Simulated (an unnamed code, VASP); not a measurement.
Sn in VASP and in the unnamed code

INCAR

```
  PREC = Accurate
  ENCUT = 520
  EDIFF = 1E-6
  ISMEAR = -1
  SIGMA = 0.03
  LREAL = F
  LASPH = T
  NELM = 60
  ALGO = Normal
  ISIF = 2
  LWAVE = F
  LCHARG = F
  GGA = PS
  NBANDS = 13
```

File KPOINTS:

```
regular mesh
0
Gamma
  16 16 16
```

File POSCAR:

```
Sn
1.0
   -1.7265390000      1.7755470000      2.3383420000
    1.7265390000     -1.7755470000      2.3383420000
    1.7265390000      1.7755470000     -2.3383420000
Sn
1
Direct
    0.0000000000      0.0000000000      0.0000000000
```

Input for the unnamed code:

```yaml
crystal:
  lattice:
    - [-1.726539, 1.775547, 2.338342]
    - [1.726539, -1.775547, 2.338342]
    - [1.726539, 1.775547, -2.338342]
  atoms:
    - { symbol: Sn, position: [0.0, 0.0, 0.0] }
kpoints:
  mp_grid: { grid: [16, 16, 16] }
  band_path:
    path:
      - [0.0, 0.0, 0.0]
      - [0.5, 0.5, -0.5]
      - [0.3862939988, 0.6137060012, -0.3862939988]
      - [-0.3862939988, 0.3862939988, 0.3862939988]
      - [0.0, 0.0, 0.0]
      - [0.3941412533, -0.3941412533, 0.3941412533]
      - [0.6058587467, 0.3941412533, -0.3941412533]
      - [0.5, 0.5, -0.5]
      - [0.0, 0.0, 0.0]
    npoints: 8
scf:
  occupations: { method: fermi_dirac, width: 0.03 }
hamiltonian:
  xc: pbesol
  pseudopotentials: { kind: all_electron, lapw: { basis_error: 0.001 } }
output:
  forces: true
  stress: true
  eigenvalues: true
  populations: true
  dos: { projected: true, de: 0.2, e_range: [-14, 8] }
```

Alike in both runs: task single point; functional PBEsol; k mesh 16 × 16 × 16; occupations fermi-dirac, width 0.03 eV; no spin polarisation.

```csv
,VASP,unnamed code
version,VASP 6.6.1,unnamed code
potentials or method,"VASP PAW PBE potentials, release 64 (Sn_d), cutoff 520 eV","all-electron LAPW, scalar-relativistic"
```

```csv
,VASP,unnamed code,unnamed code less VASP
pressure (GPa),-3.6,-3.6,+0.05
"traceless stress, the component that is largest in VASP (GPa)",0.34,0.34,0.000
```

VASP's potentials were made for PBE, not for PBEsol. The unnamed code ran all-electron here, and VASP with PAW potentials.
